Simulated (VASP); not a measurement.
# Al2VN3 (P-3m1) in VASP: notebook

Runs on Al2VN3. Level: PBE. Tasks: relaxation of cell and atoms.

All numbers are computed with VASP 6.6.1; they aren't measurements. Logs are shortened: lines on timing, memory, paths and dates and some standing lists are left out, and cuts for length are marked.

## (1) The cell of the first run

It takes space group P-3m1 (No. 164, trigonal). The conventional cell has a = 3.296 Å, b = 3.296 Å, c = 8.074 Å, α = 90.00°, β = 90.00°, γ = 120.00°. Within 3.1 Å of Al (site symmetry 3m) lie 6 N at 2.33 Å. V (site symmetry -3m) has 6 N at 2.33 Å within 3.1 Å. N (site symmetry 3m) has 3 Al at 2.33 Å and 3 V at 2.33 Å within 3.1 Å. N (site symmetry -3m) has 6 Al at 2.33 Å within 3.1 Å.

## (2) Relaxation of cell and atoms, PBE, collinear spin, ferromagnetic start

Input file INCAR:

```
SYSTEM = Al2VN3
PREC = Accurate ; ENCUT = 600
EDIFF = 1E-7 ; ISMEAR = 0
SIGMA = 0.1 ; LREAL = .FALSE.
LASPH = .TRUE. ; NELM = 200
ALGO = Normal ; ISIF = 3
LWAVE = .FALSE. ; LCHARG = .FALSE.
ISPIN = 2 ; MAGMOM = 0 0 2 0 0 0
LORBIT = 11 ; LMAXMIX = 4
GGA = PE ; IBRION = 2
NSW = 90 ; EDIFFG = -0.04
GGA_COMPAT = .FALSE. ; NELMIN = 4
```

Input file KPOINTS:

```
regular mesh
0
G
  6 6 2
  0 0 0
```

Input file POSCAR:

```
Al2VN3
1.0
    3.2960529000      0.0000000000      0.0000000000
   -1.6480264500      2.8544655500      0.0000000000
    0.0000000000      0.0000000000      8.0736477800
Al V N
2 1 3
Direct
    0.3333333300      0.6666666700      0.3333333300
    0.6666666700      0.3333333300      0.6666666700
    0.0000000000      0.0000000000      0.0000000000
    0.3333333300      0.6666666700      0.8333333300
    0.6666666700      0.3333333300      0.1666666700
    0.0000000000      0.0000000000      0.5000000000
```

Potentials or basis: VASP PAW PBE potentials, release 64 (Al, V_sv, N).

Started as:

```
$ cat potpaw_PBE.64/Al/POTCAR potpaw_PBE.64/V_sv/POTCAR potpaw_PBE.64/N/POTCAR > POTCAR
$ mpirun -np 1 vasp_std > vasp.out
```

OUTCAR:

```text
SYSTEM = Al2VN3
   PREC = Accurate
   ENCUT = 600
   EDIFF = 1E-7
   ISMEAR = 0
   LREAL = .FALSE.
   LASPH = .TRUE.
   NELM = 200
   ISIF = 3
   ISPIN = 2
   LORBIT = 11
   GGA = PE
   IBRION = 2
   NSW = 90
   EDIFFG = -0.04
   NELMIN = 4

 ion  position               nearest neighbor table
   1  0.333  0.667  0.333-   5 2.33   5 2.33   6 2.33   5 2.33   6 2.33   6 2.33   2 3.30   2 3.30
                             2 3.30
   2  0.667  0.333  0.667-   4 2.33   4 2.33   6 2.33   4 2.33   6 2.33   6 2.33   1 3.30   1 3.30
                             1 3.30
   3  0.000  0.000  0.000-   4 2.33   5 2.33   5 2.33   4 2.33   5 2.33   4 2.33
   4  0.333  0.667  0.833-   2 2.33   2 2.33   3 2.33   2 2.33   3 2.33   3 2.33
   5  0.667  0.333  0.167-   1 2.33   1 2.33   3 2.33   1 2.33   3 2.33   3 2.33
   6  0.000  0.000  0.500-   1 2.33   2 2.33   2 2.33   1 2.33   2 2.33   1 2.33

  LATTYP: Found a hexagonal cell.
 ALAT       =     3.2960529000
 C/A-ratio  =     2.4494897458

  Lattice vectors:

 A1 = (   3.2960529000,   0.0000000000,   0.0000000000)
 A2 = (  -1.6480264500,   2.8544655500,   0.0000000000)
 A3 = (   0.0000000000,   0.0000000000,   8.0736477800)

Analysis of symmetry for initial positions (statically):
=====================================================================
 Subroutine PRICEL returns:
 Original cell was already a primitive cell.

 Routine SETGRP: Setting up the symmetry group for a
 hexagonal supercell.

 Subroutine GETGRP returns: Found 12 space group operations
 (whereof 12 operations were pure point group operations)
 out of a pool of 24 trial point group operations.

The static configuration has the point symmetry D_3d.

Analysis of symmetry for dynamics (positions and initial velocities):
=====================================================================
 Subroutine PRICEL returns:
 Original cell was already a primitive cell.

 Routine SETGRP: Setting up the symmetry group for a
 hexagonal supercell.

 Subroutine GETGRP returns: Found 12 space group operations
 (whereof 12 operations were pure point group operations)
 out of a pool of 24 trial point group operations.

The dynamic configuration has the point symmetry D_3d.

Analysis of structural, dynamic, and magnetic symmetry:
=====================================================================
 Subroutine PRICEL returns:
 Original cell was already a primitive cell.

 Routine SETGRP: Setting up the symmetry group for a
 hexagonal supercell.

[... 106 lines left out ...]
   NFREE  =      1    steps in history (QN), initial steepest desc. (CG)
   ISIF   =      3    stress and relaxation
   ISYM   =      2    0-nonsym 1-usesym 2-fastsym
   POTIM  = 0.5000    time-step for ionic-motion
   TEBEG  =    0.0;   TEEND  =   0.0 temperature during run
   PSTRESS=    0.0 pullay stress
   NELECT =      34.0000    total number of electrons
   NUPDOWN=      -1.0000    fix difference up-down
   EMIN   =  10.00;   EMAX   =-10.00  energy-range for DOS
   EFERMI =   0.00;   METHOD = LEGACY
   ISMEAR =     0;   SIGMA  =   0.10  broadening in eV -4-tet -1-fermi 0-gaus
   EFERMI_NEDOS =   21; number of points for ismear=-14 and -15
   IALGO  =     38    algorithm
   IMIX   =      4    mixing-type and parameters
     AMIX     =   0.40;   BMIX     =  1.00
     AMIX_MAG =   1.60;   BMIX_MAG =  1.00
  volume/ion in A,a.u.               =      12.66        85.43
  Fermi-wavevector in a.u.,A,eV,Ry     =   1.252290  2.366485 21.337064  1.568230
  Thomas-Fermi vector in A             =   2.386197
   LORBIT       =     11    0 simple, 1 ext, 2 COOP (PROOUT), +10 PAW based schemes
   GGA     = PE    functional components
   LHFCALC =     F    Hartree Fock is set to
   AEXX    =    0.0000 exact exchange contribution
   IVDW    =     0    specifies the selected vdW correction
   LEPSILON=     F    determine dielectric tensor
   LRPA    =     F    only Hartree local field effects (RPA)
 conjugate gradient relaxation of ions
 spin polarized calculation
 Gauss-broadening in eV      SIGMA  =   0.10
  energy-cutoff  :      600.00
  volume of cell :       75.96
 maximum number of plane-waves:      2577
 NGX is ok and might be reduce to    28

--------------------------------------- Ionic step        1  -------------------------------------------

 number of electron      34.0000002 magnetization       1.9998037

 Free energy of the ion-electron system (eV)
  ---------------------------------------------------
  ext. energy  EPLUGINS =         0.00000000
  ---------------------------------------------------
  free energy    TOTEN  =       -43.40869754 eV

  energy without entropy =      -43.38972458  energy(sigma->0) =      -43.39921106

 E-fermi :   6.5264     XC(G=0): -10.7885

 val. band max:        6.5096798634   @ k =   0.3333  -0.0000   0.5000
 cond. band min:       6.5295431425   @ k =   0.3333  -0.0000   0.0000
 fundamental gap:      0.0198632791
 Fermi energy:         6.5264195483

 spin component 1

 k-point     1 :       0.0000    0.0000    0.0000
  band No.  band energies     occupation
      1     -59.1305      1.00000
      2     -32.9759      1.00000
      3     -32.8673      1.00000
      4     -32.8673      1.00000
      5      -8.7739      1.00000
      6      -7.5490      1.00000
[... 977 lines left out ...]
--------------------------------------- Ionic step        8  -------------------------------------------

 number of electron      34.0000000 magnetization       0.0000864

 Free energy of the ion-electron system (eV)
  ---------------------------------------------------
  ext. energy  EPLUGINS =         0.00000000
  ---------------------------------------------------
  free energy    TOTEN  =       -48.19183638 eV

  energy without entropy =      -48.18129288  energy(sigma->0) =      -48.18656463

 E-fermi :  11.3326     XC(G=0): -12.6862

 val. band max:       11.2765812345   @ k =   0.0000   0.0000   0.5000
 cond. band min:      11.3372769779   @ k =   0.1667   0.1667   0.5000
 fundamental gap:      0.0606957435
 Fermi energy:        11.3326055154

 spin component 1

 k-point     1 :       0.0000    0.0000    0.0000
  band No.  band energies     occupation
      1     -53.7187      1.00000
      2     -27.5490      1.00000
      3     -27.4026      1.00000
      4     -27.4026      1.00000
      5      -7.3365      1.00000
      6      -5.4416      1.00000
[... 725 lines left out ...]
  FREE ENERGIE OF THE ION-ELECTRON SYSTEM (eV)
  ---------------------------------------------------
  free  energy   TOTEN  =       -48.1918363765 eV

  energy  without entropy=      -48.1812928782  energy(sigma->0) =      -48.18656463

 reached required accuracy - stopping structural energy minimisation

 total charge

# of ion       s       p       d       tot
------------------------------------------
    1        0.317   0.397   0.000   0.715
    2        0.317   0.397   0.000   0.715
    3        2.240   6.266   3.090  11.596
    4        1.227   2.546   0.000   3.773
    5        1.227   2.546   0.000   3.773
    6        1.217   2.607   0.000   3.824
--------------------------------------------------
tot          6.545  14.760   3.090  24.396

 magnetization (x)

# of ion       s       p       d       tot
------------------------------------------
    1        0.000  -0.000   0.000   0.000
    2        0.000  -0.000   0.000   0.000
    3        0.000   0.000   0.000   0.000
    4       -0.000   0.000   0.000   0.000
    5       -0.000   0.000   0.000   0.000
    6        0.000   0.000   0.000   0.000
--------------------------------------------------
tot          0.000   0.000   0.000   0.000
```

OSZICAR:

```text
N       E                     dE             d eps       ncg     rms          rms(c)
DAV:   1     0.277010118562E+03    0.27701E+03   -0.17701E+04  1232   0.165E+03
DAV:   2    -0.254766191542E+02   -0.30249E+03   -0.29386E+03  1520   0.402E+02
[... 105 lines left out ...]
DAV:   3    -0.481922761990E+02    0.19849E-02   -0.10367E-02  1570   0.128E+00    0.284E-01
DAV:   4    -0.481918738574E+02    0.40234E-03   -0.21175E-03  1472   0.463E-01    0.560E-02
DAV:   5    -0.481918396742E+02    0.34183E-04   -0.16680E-04  1496   0.106E-01    0.293E-02
DAV:   6    -0.481918358228E+02    0.38514E-05   -0.35645E-05  1736   0.505E-02    0.949E-03
DAV:   7    -0.481918363667E+02   -0.54390E-06   -0.56105E-06  1506   0.218E-02    0.263E-03
DAV:   8    -0.481918363765E+02   -0.97575E-08   -0.35461E-07  1476   0.633E-03
   8 F= -.48191836E+02 E0= -.48186565E+02  d E =-.187777E-01  mag=     0.0001
```

CONTCAR:

```text
Al2VN3
   1.00000000000000
     2.8603922070278949   -0.0000000000000000   -0.0000000000000000
    -1.4301961035139474    2.4771723199481568    0.0000000000000000
    -0.0000000000000000    0.0000000000000000    7.2247949180056112
  Al              V               N
     2     1     3
Direct
     0.3333333300000021    0.6666666699999979    0.3366519855217445
     0.6666666699999979    0.3333333300000021    0.6633480144782555
     0.0000000000000000    0.0000000000000000    0.0000000000000000
     0.3333333300000021    0.6666666699999979    0.8210221635128676
     0.6666666699999979    0.3333333300000021    0.1789778364871324
     0.0000000000000000    0.0000000000000000    0.5000000000000000

  0.00000000E+00  0.00000000E+00  0.00000000E+00
  0.00000000E+00  0.00000000E+00  0.00000000E+00
  0.00000000E+00  0.00000000E+00  0.00000000E+00
  0.00000000E+00  0.00000000E+00  0.00000000E+00
  0.00000000E+00  0.00000000E+00  0.00000000E+00
  0.00000000E+00  0.00000000E+00  0.00000000E+00
```

Run time: 11 min. Hardware: 1 thread of Oxide Virtual Turin-like, shared host; peak memory 0.27 GiB.

Results:

| Property | Result |
| --- | --- |
| Free energy | -48.1918 eV |
| Relaxed volume | 8.53 Å³/atom |
| Relaxed cell | a = 2.860 Å, b = 2.860 Å, c = 7.225 Å, α = 90.00°, β = 90.00°, γ = 120.00° |
| Space group after relaxing (to 0.1 Å) | P-3m1 (No. 164) |
| Energy gained by relaxing | 797.2 meV/atom |
| Ionic steps | 8 |
| Pressure after relaxing | -0.4 GPa |
| Largest force after relaxing | 0.012 eV/Å |
| Band gap on the k mesh | zero (filled and empty bands overlap) |
| Net moment | 0.00 μB per cell |
| Valence electrons inside the program's atomic spheres | Al 0.71; V 11.60; N 3.77, 3.82 (each value once) |

Forces on the atoms (eV/Å):
```
Al   0.000  0.000  0.012
Al   0.000  0.000 -0.012
V    0.000  0.000  0.000
N    0.000  0.000 -0.005
N    0.000  0.000  0.005
N    0.000  0.000  0.000
```

Step by step:
```
step  energy change (eV)  largest force (eV/Å)  pressure (GPa)  volume (Å³)
   1              0.0000                0.5792          -42.69        75.96
   2             -3.7218                1.9404           51.04        44.58
   3             -4.6492                1.4765           -1.44        51.64
   4             -4.6516                1.4997            0.78        51.21
   5             -4.7629                0.8217            1.83        50.81
   6             -4.7644                0.7499            1.65        50.85
   7             -4.7778                0.3774           -1.46        51.37
   8             -4.7831                0.0120           -0.43        51.19
```

Final structure:
```
Al V N
1.0
     2.86039    0.00000    0.00000
    -1.43020    2.47717    0.00000
     0.00000    0.00000    7.22479
Al V N
2 1 3
Direct
  0.33333 0.66667 0.33665
  0.66667 0.33333 0.66335
  0.00000 0.00000 0.00000
  0.33333 0.66667 0.82102
  0.66667 0.33333 0.17898
  0.00000 0.00000 0.50000
```

Levels at points of the mesh, in eV from the Fermi level:
Spin up:
```csv
k point,band 13,band 14,band 15,band 16,band 17,band 18,band 19,band 20,band 21,band 22
"(0.00, 0.00, 0.00)",-2.36,-1.76,-1.54,-1.54,-0.23,-0.08,-0.08,2.40,2.40,4.71
"(0.50, 0.00, 0.00)",-4.14,-3.98,-3.55,-2.66,-1.73,1.38,1.57,2.68,3.33,4.53
"(0.00, 0.00, 0.50)",-2.02,-2.02,-1.90,-1.90,-0.06,-0.06,0.19,2.45,2.45,5.01
"(0.50, 0.00, 0.50)",-4.73,-3.75,-3.26,-3.26,-1.33,1.38,1.71,2.81,3.89,4.47
```
Spin down:
```
           k point  band 15  band 16  band 17  band 18  band 19  band 20
(0.00, 0.00, 0.00)    -1.54    -1.54    -0.23    -0.08    -0.08     2.40
(0.50, 0.00, 0.00)    -3.55    -2.66    -1.73     1.38     1.57     2.68
(0.00, 0.00, 0.50)    -1.90    -1.90    -0.06    -0.06     0.19     2.45
(0.50, 0.00, 0.50)    -3.26    -3.26    -1.33     1.38     1.71     2.81
```

Caveat: the k points lie up to 0.43 Å⁻¹ apart in the final cell, too coarse for converged energies and pressures of a metal; the volume moved by over 15 % at a fixed basis, so the end points are rough; the moments typed at the start vanished in this run.

## (3) Relaxation of cell and atoms, PBE

This run uses another cell than the first one, of 8.52 Å³/atom.

Input file INCAR:

```
PREC = Accurate ; ENCUT = 600
EDIFF = 1E-7 ; ISMEAR = 0
SIGMA = 0.1 ; LREAL = False
LASPH = True ; NELM = 120
ALGO = Normal ; ISIF = 3
LWAVE = False ; LCHARG = False
GGA = PE ; IBRION = 2
NSW = 100 ; EDIFFG = -0.01
GGA_COMPAT = False ; NELMIN = 4
```

Input file KPOINTS:

```
regular mesh
0
Gamma
  18 18 6
```

Input file POSCAR:

```
Al2VN3
1.0
    2.8586184468      0.0000000000      0.0000000000
   -1.4293092234      2.4756361947      0.0000000000
    0.0000000000      0.0000000000      7.2209427510
Al V N
2 1 3
Direct
    0.3333333333      0.6666666667      0.3366465088
    0.6666666667      0.3333333333      0.6633534912
    0.0000000000      0.0000000000      0.0000000000
    0.3333333333      0.6666666667      0.8212826463
    0.6666666667      0.3333333333      0.1787173537
    0.0000000000      0.0000000000      0.5000000000
```

Potentials or basis: VASP PAW PBE potentials, release 64 (Al, V_sv, N).

Started as:

```
$ cat potpaw_PBE.64/Al/POTCAR potpaw_PBE.64/V_sv/POTCAR potpaw_PBE.64/N/POTCAR > POTCAR
$ mpirun -np 1 vasp_std > vasp.out
```

OUTCAR:

```text
PREC = Accurate
   ENCUT = 600
   EDIFF = 1E-7
   ISMEAR = 0
   LREAL = False
   LASPH = True
   NELM = 120
   ISIF = 3
   GGA = PE
   IBRION = 2
   NSW = 100
   EDIFFG = -0.01
   NELMIN = 4

 ion  position               nearest neighbor table
   1  0.333  0.667  0.337-   5 2.01   5 2.01   5 2.01   6 2.03   6 2.03   6 2.03   2 2.88   2 2.88
                             2 2.88   3 2.94   3 2.94   3 2.94
   2  0.667  0.333  0.663-   4 2.01   4 2.01   4 2.01   6 2.03   6 2.03   6 2.03   1 2.88   1 2.88
                             1 2.88   3 2.94   3 2.94   3 2.94
   3  0.000  0.000  0.000-   4 2.10   5 2.10   5 2.10   4 2.10   5 2.10   4 2.10   1 2.94   2 2.94
                             1 2.94   2 2.94   2 2.94   1 2.94
   4  0.333  0.667  0.821-   2 2.01   2 2.01   2 2.01   3 2.10   3 2.10   3 2.10
   5  0.667  0.333  0.179-   1 2.01   1 2.01   1 2.01   3 2.10   3 2.10   3 2.10
[... 363 lines left out ...]

  energy without entropy =      -48.12366496  energy(sigma->0) =      -48.12831055

 E-fermi :  11.4439     XC(G=0): -12.6942

 val. band max:       11.4352742088   @ k =   0.2778   0.2222   0.3333
 cond. band min:      11.4482154032   @ k =   0.2222   0.2222   0.5000
 fundamental gap:      0.0129411944
 Fermi energy:        11.4438863715

 k-point     1 :       0.0000    0.0000    0.0000
  band No.  band energies     occupation
      1     -53.7096      2.00000
      2     -27.5494      2.00000
      3     -27.3853      2.00000
      4     -27.3853      2.00000
      5      -7.3333      2.00000
      6      -5.4349      2.00000
[... 565 lines left out ...]
     20      13.7835      0.00000
     21      14.7947      0.00000

 [... further k-points ...]

------------------------ aborting loop because EDIFF is reached ----------------------------------------

  FORCE on cell =-STRESS in cart. coord.  units (eV):
  Direction    XX          YY          ZZ          XY          YZ          ZX
  --------------------------------------------------------------------------------------
  -------------------------------------------------------------------------------------
  Total       -0.0081397     -0.0081397     -0.0013162     -0.0000000     -0.0000000      0.0000000
  in kB       -0.2551731     -0.2551731     -0.0412622     -0.0000000     -0.0000000      0.0000000
  external PRESSURE =      -0.1838694 kB  Pullay stress =       0.0000000 kB
[... 21 lines left out ...]
  FREE ENERGIE OF THE ION-ELECTRON SYSTEM (eV)
  ---------------------------------------------------
  free  energy   TOTEN  =       -48.1329561399 eV

  energy  without entropy=      -48.1236649586  energy(sigma->0) =      -48.12831055

 reached required accuracy - stopping structural energy minimisation
```

OSZICAR:

```text
N       E                     dE             d eps       ncg     rms          rms(c)
DAV:   1     0.325267296700E+03    0.32527E+03   -0.18725E+04  8484   0.183E+03
DAV:   2    -0.294247531747E+02   -0.35469E+03   -0.34384E+03 10436   0.474E+02
DAV:   3    -0.571277278377E+02   -0.27703E+02   -0.27069E+02 10633   0.126E+02
[... 42 lines left out ...]
DAV:   1    -0.481329582493E+02   -0.87148E-05   -0.65269E-04  8519   0.232E-01    0.161E-02
DAV:   2    -0.481329583322E+02   -0.82930E-07   -0.48343E-05 10214   0.705E-02    0.148E-02
DAV:   3    -0.481329563456E+02    0.19867E-05   -0.49520E-06 10667   0.276E-02    0.593E-03
DAV:   4    -0.481329561485E+02    0.19709E-06   -0.25634E-06 10911   0.147E-02    0.445E-03
DAV:   5    -0.481329561399E+02    0.85392E-08   -0.18751E-07  5990   0.423E-03
   5 F= -.48132956E+02 E0= -.48128311E+02  d E =-.809761E-04
```

Wall time 21 min (1 thread of Oxide Virtual Turin-like, shared host); peak memory 0.36 GiB.

Results:

| Item | Value |
| --- | --- |
| Free energy | -48.1330 eV |
| Relaxed volume | 8.52 Å³/atom |
| Relaxed cell | a = 2.858 Å, b = 2.858 Å, c = 7.227 Å, α = 90.00°, β = 90.00°, γ = 120.00° |
| Space group after relaxing (to 0.1 Å) | P-3m1 (No. 164) |
| Energy gained by relaxing | 0.1 meV/atom |
| Ionic steps | 5 |
| Pressure after relaxing | 0.0 GPa |
| Band gap on the k mesh | zero (bands 17 and 18 overlap by 0.79 eV) |

The path:
```
step  energy change (eV)  largest force (eV/Å)  pressure (GPa)  volume (Å³)
   1              0.0000                0.0873            0.07        51.10
   2             -0.0003                0.0580           -0.12        51.13
   3             -0.0003                0.0453           -0.08        51.12
   4             -0.0004                0.0135            0.02        51.10
   5             -0.0004                0.0006           -0.02        51.11
```

Final structure:
```cif
data_structure
_symmetry_space_group_name_H-M 'P 1'
_symmetry_Int_Tables_number 1
_cell_length_a 2.8575
_cell_length_b 2.8575
_cell_length_c 7.2272
_cell_angle_alpha 90.000
_cell_angle_beta 90.000
_cell_angle_gamma 120.000
_cell_volume 51.11
loop_
_atom_site_label
_atom_site_type_symbol
_atom_site_fract_x
_atom_site_fract_y
_atom_site_fract_z
_atom_site_occupancy
Al1 Al 0.33333 0.66667 0.33684 1
Al2 Al 0.66667 0.33333 0.66316 1
V1 V 0.00000 0.00000 0.00000 1
N1 N 0.33333 0.66667 0.82070 1
N2 N 0.66667 0.33333 0.17930 1
N3 N 0.00000 0.00000 0.50000 1
```

Levels at points of the mesh, in eV from the Fermi level:
```
           k point  band 14  band 15  band 16  band 17  band 18  band 19  band 20  band 21
(0.00, 0.00, 0.00)    -1.86    -1.63    -1.63    -0.35    -0.17    -0.17     2.30     2.30
(0.50, 0.00, 0.00)    -4.07    -3.64    -2.75    -1.84     1.30     1.47     2.58     3.23
(0.00, 0.00, 0.50)    -2.11    -1.98    -1.98    -0.15    -0.15     0.08     2.35     2.35
(0.50, 0.00, 0.50)    -3.85    -3.35    -3.34    -1.44     1.30     1.62     2.71     3.79
```

Caveat: the run has no spin polarisation. With open d or f shells a metallic result of PBE can be an artefact of self-interaction; +U or a hybrid may open a gap.

The gap in the log of VASP goes by the Fermi energy; the results here count the filled bands.